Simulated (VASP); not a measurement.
## SrO: single point with PBEsol

SrO:

```
Sr O
1.0
     0.00010    2.76778    2.76748
     5.54637    0.00049    5.53462
     5.54597    5.53490    0.00080
Sr O
4 4
Cartesian
  -0.0449 -0.0288 -0.0155
  2.7281 2.7386 -0.0152
  2.7282 -0.0286 2.7518
  5.5012 2.7388 2.7522
  1.3414 1.3550 1.3683
  4.1144 4.1224 1.3687
  4.1146 1.3552 4.1356
  6.8876 4.1226 4.1360
```

- Program: VASP 6.6.1
- Task: single point
- Functional: PBEsol
- Potentials or basis: VASP PAW PBE potentials, release 64 (Sr_sv, O)
- Cutoff: 520 eV
- k mesh: 6 × 6 × 6
- Occupations: fermi-dirac, width 0.05 eV
- Spin: no spin polarisation

The pressure is 0.5 GPa and the band gap on the k mesh is 2.46 eV.

Levels at points of the mesh, in eV from the valence-band top:
```csv
k point,band 29,band 30,band 31,band 32,band 33,band 34,band 35,band 36
"(0.00, 0.00, 0.00)",-0.57,-0.57,-0.01,-0.01,2.46,4.52,5.26,5.26
"(0.50, 0.00, 0.00)",-0.01,-0.01,-0.01,-0.01,4.53,4.53,5.26,5.26
"(0.00, 0.50, 0.00)",-0.33,-0.33,-0.29,-0.29,4.08,4.08,4.83,4.83
"(0.50, 0.50, 0.00)",-0.29,-0.29,-0.29,-0.29,4.83,4.83,4.83,4.83
"(0.00, 0.00, 0.50)",-0.33,-0.33,-0.29,-0.29,4.08,4.08,4.83,4.83
"(0.50, 0.00, 0.50)",-0.29,-0.29,-0.29,-0.29,4.83,4.83,4.83,4.83
"(0.00, 0.50, 0.50)",-0.49,-0.49,-0.49,-0.49,4.60,4.60,4.92,4.92
"(0.50, 0.50, 0.50)",-0.52,-0.52,0.00,0.00,4.53,4.53,4.91,4.91
```

It took 18 min on 1 thread of Intel(R) Xeon(R) Platinum 8488C (Sapphire Rapids), on a shared host, peak memory 0.72 GiB.

Caveat: the structure was generated, so it needn't be the stable form of SrO; the PAW data sets were made with another functional, which shifts forces and pressure a little. A k mesh can miss the band edges.
